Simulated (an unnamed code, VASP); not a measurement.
## One calculation of ScNbTe3, two programs

Contents of INCAR:

```
PREC = Accurate ; ENCUT = 600
EDIFF = 1E-6 ; ISMEAR = 0
SIGMA = 0.1 ; LREAL = False
LASPH = True ; NELM = 100
ALGO = Normal ; ISIF = 3
LWAVE = False ; LCHARG = False
GGA = PE ; IBRION = 2
NSW = 90 ; EDIFFG = -0.04
```

The input KPOINTS:

```
Automatic mesh
0
Gamma
  3 3 3
```

File POSCAR:

```
ScNbTe3
1.0
    3.5560328100      2.0530765000      3.0849777000
   -3.5560328100      2.0530765000      3.0849777000
    0.0000000000     -4.1061530000      3.0849777000
Sc Nb Te
1 1 3
Direct
    0.0000000000      0.0000000000      0.0000000000
    0.5000000000      0.5000000000      0.5000000000
    0.0000000000      0.5316793500      0.4683206500
    0.4683206500      0.0000000000      0.5316793500
    0.5316793500      0.4683206500      0.0000000000
```

Input for the unnamed code:

```yaml
crystal:
  lattice:
    - [3.55603281, 2.0530765, 3.0849777]
    - [-3.55603281, 2.0530765, 3.0849777]
    - [0.0, -4.106153, 3.0849777]
  atoms:
    - { symbol: Sc, position: [0.0, 0.0, 0.0] }
    - { symbol: Nb, position: [0.5, 0.5, 0.5] }
    - { symbol: Te, position: [0.0, 0.53167935, 0.46832065] }
    - { symbol: Te, position: [0.46832065, 0.0, 0.53167935] }
    - { symbol: Te, position: [0.53167935, 0.46832065, 0.0] }
basis:
  ecutwfc: 420
kpoints:
  mp_grid: { grid: [3, 3, 3] }
hamiltonian:
  xc: pbe
scf:
  occupations: { method: gaussian, width: 0.1 }
  lower_state_search: "off"
output:
  forces: true
  stress: true
  eigenvalues: true
relax:
  adjacent_minimum: "off"
  f_tol: 0.04
  max_steps: 70
  cell: { stress_tol: 0.4 }
```

Alike in both runs: task relaxation of cell and atoms; functional PBE; k mesh 3 × 3 × 3; occupations gaussian, width 0.1 eV; no spin polarisation.

|  | VASP | unnamed code |
| --- | --- | --- |
| version | VASP 6.6.1 | unnamed code |
| potentials or method | VASP PAW PBE potentials, release 64 (Sc_sv, Nb_sv, Te), cutoff 600 eV | scalar-relativistic, plane waves, PAW |
| valence electrons in the cell | 42 | 72 |

VASP gave:

| Property | Result |
| --- | --- |
| gap on the k mesh at the Fermi level, each at its own relaxed structure (eV) | none |
| relaxed volume (Å³/atom) | 31.36 |
| relaxed cell length with the largest relative difference (Å) | 5.435 |

Question: What did the unnamed code give for the same quantities?

Answer: gap on the k mesh at the Fermi level, each at its own relaxed structure (eV): none; relaxed volume (Å³/atom): 31.40; relaxed cell length with the largest relative difference (Å): 5.437.

A gap of «none» marks a metal or a gap that the smearing closes. VASP's potentials hold 42 valence electrons a cell and the unnamed code's 72, so a difference there can come from the potentials and not from the codes.

The k mesh is coarse, so the values compare programs but aren't converged. Neither program's run includes spin-orbit coupling. Noted on VASP's run: the volume moved by over 15 %.

Cost of the runs:

- unnamed code: 71 s of wall time on 1 thread of an Intel Xeon at 2.5 GHz (Skylake/Cascade Lake), started by `dft run input.yaml --threads 1 --pin off --max-ram 2560MiB --backend cpu --events-out ev --progress --plain --runs-dir out`.

Each time is that of a single run on a host shared with other jobs, which can slow it. The unnamed code's time covers its whole relaxation, of 8 steps. The unnamed code was a development build. These times show the scale of the cost.
